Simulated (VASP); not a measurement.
# P (Pm-3m) in VASP: notebook, part 4 of 4

VASP 6.6.1.

## 5. Single point, PBEsol+D3(BJ)

This run uses another cell than the first one, of 13.66 Å³/atom.

The input, INCAR:

```
ALGO = Normal
EDIFF = 1E-6
ENCUT = 500
GGA = PS
GGA_COMPAT = False
ISIF = 2
ISMEAR = 0
IVDW = 12
LASPH = True
LCHARG = False
LREAL = False
LWAVE = False
NBANDS = 8
NELM = 120
PREC = Accurate
SIGMA = 0.1
```

The input, KPOINTS:

```
k-points
0
Gamma
  18 18 18
```

The input, POSCAR:

```
P
1.0
    2.3904459574      0.0000000000      0.0000000000
    0.0000000000      2.3904459574      0.0000000000
    0.0000000000      0.0000000000      2.3904459574
P
1
Direct
    0.0000000000      0.0000000000      0.0000000000
```

Potentials or basis: VASP PAW PBE potentials, release 64 (P).

Command:

```bash
> cat potpaw_PBE.64/P/POTCAR > POTCAR
> mpirun -np 1 vasp_std > vasp.out
```

OUTCAR:

```text
EDIFF = 1E-6
   ENCUT = 500
   GGA = PS
   ISIF = 2
   ISMEAR = 0
   IVDW = 12
   LASPH = True
   LREAL = False
   NELM = 120
   PREC = Accurate
 IVDW          = 12

 ion  position               nearest neighbor table
   1  0.000  0.000  0.000-

  LATTYP: Found a simple cubic cell.
 ALAT       =     2.3904459574

  Lattice vectors:

 A1 = (   2.3904459574,   0.0000000000,   0.0000000000)
 A2 = (   0.0000000000,   2.3904459574,   0.0000000000)
 A3 = (   0.0000000000,   0.0000000000,   2.3904459574)

Analysis of symmetry for initial positions (statically):
=====================================================================
 Subroutine PRICEL returns:
 Original cell was already a primitive cell.

 Routine SETGRP: Setting up the symmetry group for a
 simple cubic supercell.

 Subroutine GETGRP returns: Found 48 space group operations
 (whereof 48 operations were pure point group operations)
 out of a pool of 48 trial point group operations.

The static configuration has the point symmetry O_h .

Analysis of symmetry for dynamics (positions and initial velocities):
=====================================================================
 Subroutine PRICEL returns:
 Original cell was already a primitive cell.

 Routine SETGRP: Setting up the symmetry group for a
 simple cubic supercell.

 Subroutine GETGRP returns: Found 48 space group operations
 (whereof 48 operations were pure point group operations)
 out of a pool of 48 trial point group operations.

The dynamic configuration has the point symmetry O_h .

 Subroutine INISYM returns: Found 48 space group operations
 (whereof 48 operations are pure point group operations),
 and found     1 'primitive' translations

----------------------------------------------------------------------------------------

                                     Primitive cell

  volume of cell :      13.6596

  direct lattice vectors                    reciprocal lattice vectors
     2.390445957  0.000000000  0.000000000     0.418331984  0.000000000  0.000000000
     0.000000000  2.390445957  0.000000000     0.000000000  0.418331984  0.000000000
     0.000000000  0.000000000  2.390445957     0.000000000  0.000000000  0.418331984

  length of vectors
     2.390445957  2.390445957  2.390445957     0.418331984  0.418331984  0.418331984

  position of ions in fractional coordinates (direct lattice)
     0.000000000  0.000000000  0.000000000

  ion indices of the primitive-cell ions
   primitive index   ion index
                 1           1

----------------------------------------------------------------------------------------

 KPOINTS: k-points

Automatic generation of k-mesh.
 Grid dimensions read from file:
 generate k-points for:   18   18   18

 Generating k-lattice:

  Cartesian coordinates                     Fractional coordinates (reciprocal lattice)
     0.023240666  0.000000000  0.000000000     0.055555556  0.000000000  0.000000000
     0.000000000  0.023240666  0.000000000     0.000000000  0.055555556  0.000000000
     0.000000000  0.000000000  0.023240666     0.000000000  0.000000000  0.055555556

  Length of vectors
     0.023240666  0.023240666  0.023240666

  Shift w.r.t. Gamma in fractional coordinates (k-lattice)
     0.000000000  0.000000000  0.000000000

 Subroutine IBZKPT returns following result:
 ===========================================

 Found    220 irreducible k-points:

 Following reciprocal coordinates:
            Coordinates               Weight
  0.000000  0.000000  0.000000      1.000000
  0.055556  0.000000  0.000000      6.000000
  0.111111  0.000000  0.000000      6.000000
  0.166667  0.000000  0.000000      6.000000
  0.222222  0.000000  0.000000      6.000000
  0.277778  0.000000  0.000000      6.000000
[... 16 lines left out ...]
  0.277778  0.111111  0.000000     24.000000
  0.333333  0.111111  0.000000     24.000000
 [... further k-points ...]
   k-points           NKPTS =    220   k-points in BZ     NKDIM =    220   number of bands    NBANDS=      8
   number of dos      NEDOS =    301   number of ions     NIONS =      1
   total plane-waves  NPLWV =   5832
   dimension x,y,z NGX =    18 NGY =   18 NGZ =   18
   dimension x,y,z NGXF=    36 NGYF=   36 NGZF=   36
   ions per type =               1
   NGX,Y,Z   is equivalent  to a cutoff of  12.52, 12.52, 12.52 a.u.
   NGXF,Y,Z  is equivalent  to a cutoff of  25.04, 25.04, 25.04 a.u.
 SYSTEM =  unknown system
   PREC   = accura    normal or accurate (medium, high low for compatibility)
   ISTART =      0    job   : 0-new  1-cont  2-samecut
   ICHARG =      2    charge: 1-file 2-atom 10-const
   ISPIN  =      1    spin polarized calculation?
   LNONCOLLINEAR =      F non collinear calculations
   LSORBIT =      F    spin-orbit coupling
   LASPH  =      T    aspherical Exc in radial PAW
   ENCUT  =  500.0 eV  36.75 Ry    6.06 a.u.   4.36  4.36  4.36*2*pi/ulx,y,z
   NELM   =    120;   NELMIN=  2; NELMDL= -5     # of ELM steps
   EDIFF  = 0.1E-05   stopping-criterion for ELM
   LREAL  =      F    real-space projection
   EDIFFG = 0.1E-04   stopping-criterion for IOM
   NSW    =      0    number of steps for IOM
   IBRION =     -1    ionic relax: 0-MD 1-quasi-New 2-CG
   NFREE  =      0    steps in history (QN), initial steepest desc. (CG)
   ISIF   =      2    stress and relaxation
   ISYM   =      2    0-nonsym 1-usesym 2-fastsym
   POTIM  = 0.5000    time-step for ionic-motion
   TEBEG  =    0.0;   TEEND  =   0.0 temperature during run
   PSTRESS=    0.0 pullay stress
   NELECT =       5.0000    total number of electrons
   NUPDOWN=      -1.0000    fix difference up-down
   EMIN   =  10.00;   EMAX   =-10.00  energy-range for DOS
   EFERMI =   0.00;   METHOD = LEGACY
   ISMEAR =     0;   SIGMA  =   0.10  broadening in eV -4-tet -1-fermi 0-gaus
   EFERMI_NEDOS =   21; number of points for ismear=-14 and -15
   IALGO  =     38    algorithm
   IMIX   =      4    mixing-type and parameters
     AMIX     =   0.40;   BMIX     =  1.00
     AMIX_MAG =   1.60;   BMIX_MAG =  1.00
  volume/ion in A,a.u.               =      13.66        92.18
  Fermi-wavevector in a.u.,A,eV,Ry     =   1.171078  2.213017 18.659359  1.371424
  Thomas-Fermi vector in A             =   2.307527
   LORBIT       =      0    0 simple, 1 ext, 2 COOP (PROOUT), +10 PAW based schemes
   GGA     = PS    functional components
   LHFCALC =     F    Hartree Fock is set to
   AEXX    =    0.0000 exact exchange contribution
   IVDW    =    12    specifies the selected vdW correction
   LEPSILON=     F    determine dielectric tensor
   LRPA    =     F    only Hartree local field effects (RPA)
 non-spin polarized calculation
 Gauss-broadening in eV      SIGMA  =   0.10
  energy-cutoff  :      500.00
  volume of cell :       13.66
 maximum number of plane-waves:       360
 NGX is ok and might be reduce to    18

 number of electron       4.9999999 magnetization

 Free energy of the ion-electron system (eV)
  ---------------------------------------------------
  ext. energy  EPLUGINS =         0.00000000
  ---------------------------------------------------
  free energy    TOTEN  =        -5.75689160 eV

  energy without entropy =       -5.75512317  energy(sigma->0) =       -5.75600739

 E-fermi :  10.4436     XC(G=0): -11.6563

 val. band max:       10.4127309360   @ k =   0.5000   0.2778   0.1111
 cond. band min:      10.4502107436   @ k =   0.5000   0.5000   0.4444
 fundamental gap:      0.0374798076
 Fermi energy:        10.4435677207

 k-point     1 :       0.0000    0.0000    0.0000
  band No.  band energies     occupation
      1      -6.6562      2.00000
      2      15.8892      0.00000
      3      15.8892      0.00000
      4      15.8892      0.00000
      5      17.2743      0.00000
      6      17.2743      0.00000
      7      25.3790      0.00000
      8      35.8973      0.00000
[... 243 lines left out ...]
 k-point    24 :       0.3333    0.1111    0.0000
  band No.  band energies     occupation
      1      -3.7710      2.00000
      2       4.8464      2.00000
      3      14.4796      0.00000
      4      18.0680      0.00000
      5      21.3500      0.00000
      6      24.1662      0.00000
      7      27.3158      0.00000
      8      27.7308      0.00000

 [... further k-points ...]

------------------------ aborting loop because EDIFF is reached ----------------------------------------

 Edisp (eV)   -0.41506

 E8    (eV) :    -0.2463

  FORCE on cell =-STRESS in cart. coord.  units (eV):
  Direction    XX          YY          ZZ          XY          YZ          ZX
  --------------------------------------------------------------------------------------
  -------------------------------------------------------------------------------------
  Total       0.00982     0.00982     0.00982     0.00000    -0.00000     0.00000
  in kB       1.15152     1.15152     1.15152     0.00000    -0.00000     0.00000
  external pressure =        1.15 kB  Pullay stress =        0.00 kB

 VOLUME and BASIS-vectors are now :
 -----------------------------------------------------------------------------
  energy-cutoff  :      500.00
  volume of cell :       13.66
      direct lattice vectors                 reciprocal lattice vectors
     2.390445957  0.000000000  0.000000000     0.418331984  0.000000000  0.000000000
     0.000000000  2.390445957  0.000000000     0.000000000  0.418331984  0.000000000
     0.000000000  0.000000000  2.390445957     0.000000000  0.000000000  0.418331984

 POSITION                                       TOTAL-FORCE (eV/Angst)
 -----------------------------------------------------------------------------------
      0.00000      0.00000      0.00000         0.000000      0.000000      0.000000
 -----------------------------------------------------------------------------------
    total drift:                               -0.000000      0.000000      0.000000

  FREE ENERGIE OF THE ION-ELECTRON SYSTEM (eV)
  ---------------------------------------------------
  free  energy   TOTEN  =        -6.1719543619 eV

  energy  without entropy=       -6.1701859301  energy(sigma->0) =       -6.17107015
```

stdout:

```text
POSCAR found type information on POSCAR P
 POSCAR found :  1 types and       1 ions
 scaLAPACK will be used
 -----------------------------------------------------------------------------
|                                                                             |
|                                                                             |
|     You enforced a specific xc type in the INCAR file but a different       |
|     I HOPE YOU KNOW WHAT YOU ARE DOING!                                     |
|                                                                             |
 -----------------------------------------------------------------------------

 LDA part: xc-table for (Slater+PW92), standard interpolation
 POSCAR, INCAR and KPOINTS ok, starting setup
 FFT: planning ... GRIDC
 FFT: planning ... GRID_SOFT
 FFT: planning ... GRID
 WAVECAR not read
 entering main loop
```

It used 15 s of CPU time on 1 thread of Intel Xeon 8481C (shared host).

What came out:

- Free energy: -6.1720 eV
- Pressure: 0.1 GPa
- Band gap on the k mesh: zero (an odd number of electrons rules out a gap without spin polarisation)
- Dispersion energy per atom: -0.415 eV

Caveat: the PAW data sets were made with another functional, which shifts forces and pressure a little; an odd number of electrons without spin polarisation forces a metal; a magnetic or distorted state may lie lower.

## 6. Overview

| task | cell | gap on the mesh (eV) | pressure (GPa) |
| --- | --- | --- | --- |
| relaxation of cell and atoms | relaxed to 1e-06 GPa from a = 2.374 Å, 1 atom | none | 0.0 |
| single point | a = 2.331 Å, 1 atom | none | 12.6 |
| relaxation of cell and atoms | relaxed to 12.5 GPa from a = 2.331 Å, 1 atom | none | 12.5 |
| single point | a = 2.390 Å, 1 atom | none | 0.1 |

Alike in all rows: level PBEsol+D3(BJ); potentials or basis VASP PAW PBE potentials, release 64 (P); no spin polarisation; k mesh 18 × 18 × 18; cutoff (eV) 500; smearing gaussian 0.1 eV.

Caveats: the PAW data sets were made with another functional, which shifts forces and pressure a little; an odd number of electrons without spin polarisation forces a metal; a magnetic or distorted state may lie lower; the cell is relaxed towards a set pressure, so the run minimises the enthalpy, not the energy (at least some runs); the cell stands under pressure (at least some runs).

Total energies depend on the potentials used, so only differences within one code and one set of settings carry meaning.

The gap in the log of VASP goes by the Fermi energy; the results here count the filled bands.